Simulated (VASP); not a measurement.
# CuPd (Pm-3m) in VASP: vibrations by perturbation theory with LDA

Aim: the vibrations by perturbation theory of CuPd with LDA.

Everything below comes from runs of VASP 6.6.1. Logs are shortened: lines on timing, memory, paths and dates and some standing lists are left out, and cuts for length are marked.

### 1 The cell of the first run

The structure is cubic, space group Pm-3m (No. 221). The conventional cell has a = 2.988 Å, b = 2.988 Å, c = 2.988 Å, α = 90.00°, β = 90.00°, γ = 90.00°. Within 3.4 Å of Cu (site symmetry m-3m) lie 8 Pd at 2.59 Å and 6 Cu at 2.99 Å. Pd (site symmetry m-3m) has 8 Cu at 2.59 Å and 6 Pd at 2.99 Å within 3.4 Å.

### 2 Vibrations by perturbation theory, LDA

File INCAR:

```
PREC = Accurate
ENCUT = 600
EDIFF = 1E-8
ISMEAR = 1
SIGMA = 0.1
LREAL = F
LASPH = T
NELM = 120
ALGO = Normal
ISIF = 2
LWAVE = F
LCHARG = F
NBANDS = 18
IBRION = 8
NSW = 1
GGA_COMPAT = F
```

File KPOINTS:

```
regular mesh
0
Gamma
  5 5 5
```

File POSCAR:

```
CuPd
1.0
    2.9880000000      0.0000000000      0.0000000000
    0.0000000000      2.9880000000      0.0000000000
    0.0000000000      0.0000000000      2.9880000000
Cu Pd
1 1
Direct
    0.0000000000      0.0000000000      0.0000000000
    0.5000000000      0.5000000000      0.5000000000
```

Potentials or basis: VASP PAW LDA potentials, release 64 (Cu, Pd).

The run is started by

```
$ cat potpaw_LDA.64/Cu/POTCAR potpaw_LDA.64/Pd/POTCAR > POTCAR
$ mpirun -np 1 vasp_std > vasp.out
```

OUTCAR:

```text
PREC = Accurate
   ENCUT = 600
   EDIFF = 1E-8
   ISMEAR = 1
   LREAL = F
   LASPH = T
   NELM = 120
   ISIF = 2
   IBRION = 8
   NSW = 1

 ion  position               nearest neighbor table
   1  0.000  0.000  0.000-   2 2.59   2 2.59   2 2.59   2 2.59   2 2.59   2 2.59   2 2.59   2 2.59

   2  0.500  0.500  0.500-   1 2.59   1 2.59   1 2.59   1 2.59   1 2.59   1 2.59   1 2.59   1 2.59

  LATTYP: Found a simple cubic cell.
 ALAT       =     2.9880000000

  Lattice vectors:

 A1 = (   2.9880000000,   0.0000000000,   0.0000000000)
 A2 = (   0.0000000000,   2.9880000000,   0.0000000000)
 A3 = (   0.0000000000,   0.0000000000,   2.9880000000)

Analysis of symmetry for initial positions (statically):
=====================================================================
 Subroutine PRICEL returns:
 Original cell was already a primitive cell.

 Routine SETGRP: Setting up the symmetry group for a
 simple cubic supercell.

 Subroutine GETGRP returns: Found 48 space group operations
 (whereof 48 operations were pure point group operations)
 out of a pool of 48 trial point group operations.

The static configuration has the point symmetry O_h .

Analysis of symmetry for dynamics (positions and initial velocities):
=====================================================================
 Subroutine PRICEL returns:
 Original cell was already a primitive cell.

 Routine SETGRP: Setting up the symmetry group for a
 simple cubic supercell.

 Subroutine GETGRP returns: Found 48 space group operations
 (whereof 48 operations were pure point group operations)
 out of a pool of 48 trial point group operations.

The dynamic configuration has the point symmetry O_h .

 Subroutine INISYM returns: Found 48 space group operations
 (whereof 48 operations are pure point group operations),
 and found     1 'primitive' translations

----------------------------------------------------------------------------------------

                                     Primitive cell

  volume of cell :      26.6773

  direct lattice vectors                    reciprocal lattice vectors
     2.988000000  0.000000000  0.000000000     0.334672021  0.000000000  0.000000000
     0.000000000  2.988000000  0.000000000     0.000000000  0.334672021  0.000000000
     0.000000000  0.000000000  2.988000000     0.000000000  0.000000000  0.334672021

  length of vectors
     2.988000000  2.988000000  2.988000000     0.334672021  0.334672021  0.334672021

  position of ions in fractional coordinates (direct lattice)
     0.000000000  0.000000000  0.000000000
     0.500000000  0.500000000  0.500000000

  ion indices of the primitive-cell ions
   primitive index   ion index
                 1           1
                 2           2

----------------------------------------------------------------------------------------

 KPOINTS: regular mesh

Automatic generation of k-mesh.
 Grid dimensions read from file:
 generate k-points for:    5    5    5

 Generating k-lattice:

  Cartesian coordinates                     Fractional coordinates (reciprocal lattice)
     0.066934404  0.000000000  0.000000000     0.200000000  0.000000000  0.000000000
     0.000000000  0.066934404  0.000000000     0.000000000  0.200000000  0.000000000
     0.000000000  0.000000000  0.066934404     0.000000000  0.000000000  0.200000000

  Length of vectors
     0.066934404  0.066934404  0.066934404

  Shift w.r.t. Gamma in fractional coordinates (k-lattice)
[... 58 lines left out ...]
  volume/ion in A,a.u.               =      13.34        90.01
  Fermi-wavevector in a.u.,A,eV,Ry     =   1.511590  2.856491 31.088010  2.284904
  Thomas-Fermi vector in A             =   2.621627
   LORBIT       =      0    0 simple, 1 ext, 2 COOP (PROOUT), +10 PAW based schemes
   GGA     = CA    functional components
   LHFCALC =     F    Hartree Fock is set to
   AEXX    =    0.0000 exact exchange contribution
   IVDW    =     0    specifies the selected vdW correction
   LEPSILON=     F    determine dielectric tensor
   LRPA    =     F    only Hartree local field effects (RPA)
 non-spin polarized calculation
 Methfessel and Paxton  Order N= 1 SIGMA  =   0.10
  energy-cutoff  :      600.00
  volume of cell :       26.68
 maximum number of plane-waves:       904
 NGX is ok and might be reduce to    24

--------------------------------------- Ionic step        1  -------------------------------------------

 number of electron      21.0000025 magnetization

 Free energy of the ion-electron system (eV)
  ---------------------------------------------------
  ext. energy  EPLUGINS =         0.00000000
  ---------------------------------------------------
  free energy    TOTEN  =       -11.36220404 eV

  energy without entropy =      -11.36020781  energy(sigma->0) =      -11.36153863

 E-fermi :   8.0536     XC(G=0): -13.2992

 val. band max:        7.9752783750   @ k =   0.2000   0.2000   0.0000
 cond. band min:       8.0579482561   @ k =   0.4000   0.4000   0.0000
 fundamental gap:      0.0826698811
 Fermi energy:         8.0536491913

 k-point     1 :       0.0000    0.0000    0.0000
  band No.  band energies     occupation
      1       0.3421      2.00000
      2       3.5880      2.00000
      3       3.5880      2.00000
      4       5.6101      2.00000
      5       5.6101      2.00000
      6       5.6101      2.00000
[... 199 lines left out ...]
     17      19.1364      0.00000
     18      22.6325      0.00000

------------------------ aborting loop because EDIFF is reached ----------------------------------------

  FORCE on cell =-STRESS in cart. coord.  units (eV):
  Direction    XX          YY          ZZ          XY          YZ          ZX
  --------------------------------------------------------------------------------------
  -------------------------------------------------------------------------------------
  Total       -1.7590778     -1.7590778     -1.7590778      0.0000000     -0.0000000      0.0000000
  in kB     -105.6461945   -105.6461945   -105.6461945      0.0000000     -0.0000000      0.0000000
  external PRESSURE =    -105.6461945 kB  Pullay stress =       0.0000000 kB

 VOLUME and BASIS-vectors are now :
 -----------------------------------------------------------------------------
  energy-cutoff  :      600.00
  volume of cell :       26.68
      direct lattice vectors                 reciprocal lattice vectors
     2.988000000  0.000000000  0.000000000     0.334672021  0.000000000  0.000000000
     0.000000000  2.988000000  0.000000000     0.000000000  0.334672021  0.000000000
     0.000000000  0.000000000  2.988000000     0.000000000  0.000000000  0.334672021

 POSITION                                       TOTAL-FORCE (eV/Angst)
 -----------------------------------------------------------------------------------
      0.00000      0.00000      0.00000         0.000000      0.000000      0.000000
      1.49400      1.49400      1.49400         0.000000      0.000000      0.000000
 -----------------------------------------------------------------------------------
    total drift:                                0.000000      0.000000     -0.000000

  FREE ENERGIE OF THE ION-ELECTRON SYSTEM (eV)
  ---------------------------------------------------
  free  energy   TOTEN  =       -11.3622040363 eV

  energy  without entropy=      -11.3602078101  energy(sigma->0) =      -11.36153863

[... ionic steps 2 to 3 ...]

--------------------------------------- Ionic step        4  -------------------------------------------

------------------------ aborting loop because EDIFF is reached ----------------------------------------

[... ionic steps 5 to 6 ...]

--------------------------------------- Ionic step        7  -------------------------------------------

 Free energy of the ion-electron system (eV)
  ---------------------------------------------------
  ---------------------------------------------------
  free energy    TOTEN  =        -0.25083164 eV

  energy without entropy =       -0.25083163

------------------------ aborting loop because EDIFF is reached ----------------------------------------

 INTERNAL STRAIN TENSOR  FOR ION    2  DIRECTION 1   (eV/Angst):
 -----------------------------------------------------------------------------
    -0.08065  0.00000  0.00000
     0.00000 -0.02357 -0.00000
     0.00000 -0.00000 -0.02357

 INTERNAL STRAIN TENSOR FOR ION    2 for displacements in x,y,z  (eV/Angst):
          X           Y           Z          XY          YZ          ZX
  --------------------------------------------------------------------------------
  x     0.00000     0.00000     0.00000     0.00000     0.00000     0.00000
  y     0.00000     0.00000     0.00000     0.00000     0.00000     0.00000
  z     0.00000     0.00000     0.00000     0.00000     0.00000     0.00000

 SECOND DERIVATIVES (NOT SYMMETRIZED)
 ------------------------------------
               1X          1Y          1Z          2X          2Y          2Z
  1X    -5.857975   -0.000000   -0.000000    5.857975    0.000000    0.000000
  1Y     0.000000   -5.857975   -0.000000   -0.000000    5.857975    0.000000
  1Z    -0.000000   -0.000000   -5.857975    0.000000    0.000000    5.857975
  2X     5.804272    0.000000   -0.000000   -5.804272   -0.000000    0.000000
  2Y     0.000000    5.804272   -0.000000   -0.000000   -5.804272    0.000000
  2Z    -0.000000   -0.000000    5.804272    0.000000    0.000000   -5.804272

 Eigenvectors and eigenvalues of the dynamical matrix
 ----------------------------------------------------

   1 f  =    5.988324 THz    37.625750 2PiTHz  199.748989 cm-1    24.765707 meV
             X         Y         Z           dx          dy          dz
      0.000000  0.000000  0.000000    -0.792639    0.000943   -0.000000
      1.494000  1.494000  1.494000     0.609690   -0.000726    0.000000
[... 21 lines left out ...]
   6 f/i=    0.013326 THz     0.083732 2PiTHz    0.444517 cm-1     0.055113 meV
             X         Y         Z           dx          dy          dz
      0.000000  0.000000  0.000000    -0.609359    0.020101    0.000000
      1.494000  1.494000  1.494000    -0.792209    0.026133    0.000000

--------------------------------------------------------------------------------------------------------

 ELASTIC MODULI CONTR FROM IONIC RELAXATION (kBar)
 Direction    XX          YY          ZZ          XY          YZ          ZX
 --------------------------------------------------------------------------------
 XX           0.0000      0.0000      0.0000      0.0000      0.0000      0.0000
 YY           0.0000      0.0000      0.0000      0.0000      0.0000      0.0000
 ZZ           0.0000      0.0000      0.0000      0.0000      0.0000      0.0000
 XY           0.0000      0.0000      0.0000      0.0000      0.0000      0.0000
 YZ           0.0000      0.0000      0.0000      0.0000      0.0000      0.0000
 ZX           0.0000      0.0000      0.0000      0.0000      0.0000      0.0000
 --------------------------------------------------------------------------------
```

Wall time 52 s (1 thread of Intel Xeon 8481C, shared host); peak memory 0.16 GiB.

Results:

| Item | Value |
| --- | --- |
| Highest phonon frequency at Γ | 200 cm⁻¹ |

Phonon frequencies in cm⁻¹ (negative: imaginary):
| q point | frequencies |
| --- | --- |
| (0.000, 0.000, 0.000) | 0 0 0 200 200 200 |

Caveat: the k points lie up to 0.42 Å⁻¹ apart; the cell stands under pressure or tension, which shifts response properties.
